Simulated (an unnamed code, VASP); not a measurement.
**One calculation of Ga2O3, two programs**

```
Ga O
1.0
     2.52865    1.45992    4.54149
    -2.52865    1.45992    4.54149
     0.00000   -2.91984    4.54149
Ga O
4 6
Direct
  0.35584 0.35584 0.35584
  0.14416 0.14416 0.14416
  0.64416 0.64416 0.64416
  0.85584 0.85584 0.85584
  0.55313 0.25000 0.94687
  0.25000 0.94687 0.55313
  0.94687 0.55313 0.25000
  0.44687 0.75000 0.05313
  0.05313 0.44687 0.75000
  0.75000 0.05313 0.44687
```

Alike in both runs: functional PBE; k mesh 9 × 9 × 9; occupations gaussian, width 0.02 eV; no spin polarisation.

The unnamed code relaxed the structure, and its values are those at the end. VASP's run is a single point on that final structure, the one shown.

|  | VASP | unnamed code |
| --- | --- | --- |
| version | VASP 6.6.1 | unnamed code |
| potentials or method | VASP PAW PBE potentials, release 64 (Ga_d, O) | scalar-relativistic, plane waves, PAW |
| plane-wave cutoff (eV) | 520 | 420 |
| valence electrons in the cell | 88 | 88 |

```tsv
	VASP	unnamed code	unnamed code less VASP
gap on the k mesh at the Fermi level (eV)	2.41	2.42	+0.009
least direct gap on the mesh (eV)	2.63	2.63	+0.008
pressure (GPa)	1.0	0.0	-0.97
rms of the force components (eV/Å)	0.004	0.000	-0.0037
```

Time and hardware:

|  | unnamed code | VASP |
| --- | --- | --- |
| wall time | 51 s | not given |
| run on | 2 threads | 1 core |
| processor | Arm Neoverse V1 | Intel Xeon 8259CL |
| launch command | `dft run input.yaml --threads 2 --pin off --max-ram 5120MiB --backend cpu --events-out ev --progress --plain --runs-dir out` | `mpirun -np 1 vasp_std > vasp.out` |

Each run was timed once on a shared host, so it is rough. The unnamed code's time covers its whole relaxation, of 3 steps. The unnamed code was a development build. These times show the scale of the cost.
